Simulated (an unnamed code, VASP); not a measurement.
## Cu2O: VASP beside the unnamed code

```
Cu O
1.0
     4.37346    0.00000    0.00000
     0.00000    4.37346    0.00000
     0.00000    0.00000    4.02355
Cu O
4 2
Cartesian
  1.0934 1.0934 3.0177
  3.2801 1.0934 1.0059
  1.0934 3.2801 1.0059
  3.2801 3.2801 3.0177
  2.1867 2.1867 2.0118
  0.0000 0.0000 0.0000
```

Change from the starting cell: epitaxial_xy strain +3.0%.

Alike in both runs: task single point; functional r2SCAN; k mesh 6 × 6 × 6; no spin polarisation.

```csv
,VASP,unnamed code
version,VASP 6.6.1,unnamed code
potentials or method,"VASP PAW PBE potentials, release 64 (Cu, O)","plane waves, PAW"
plane-wave cutoff (eV),660,500
occupations,"gaussian, width 0.01 eV",fixed
valence electrons in the cell,56,88
```

|  | VASP | unnamed code | unnamed code less VASP |
| --- | --- | --- | --- |
| gap on the k mesh at the Fermi level (eV) | 0.64 | 0.65 | +0.005 |
| pressure (GPa) | -0.2 | -1.0 | -0.80 |
| traceless stress, the component that is largest in VASP (GPa) | 0.80 | 0.98 | +0.177 |

VASP's potentials were made for PBE, not for r2SCAN. VASP's potentials hold 56 valence electrons a cell and the unnamed code's 88, so a difference there can come from the potentials and not from the codes.

Cost of the runs:

- unnamed code: 7.3 s of wall time on 2 threads of an AMD EPYC 7R13 (Zen 3), started by `dft run input.yaml --threads 2 --pin off --max-ram 20275MiB --backend cpu --events-out ev --progress --plain --runs-dir out`.

Each time is that of a single run on a shared host, so it is rough. A time includes anything else that the run computed. The unnamed code was a development build. These times show the scale of the cost.
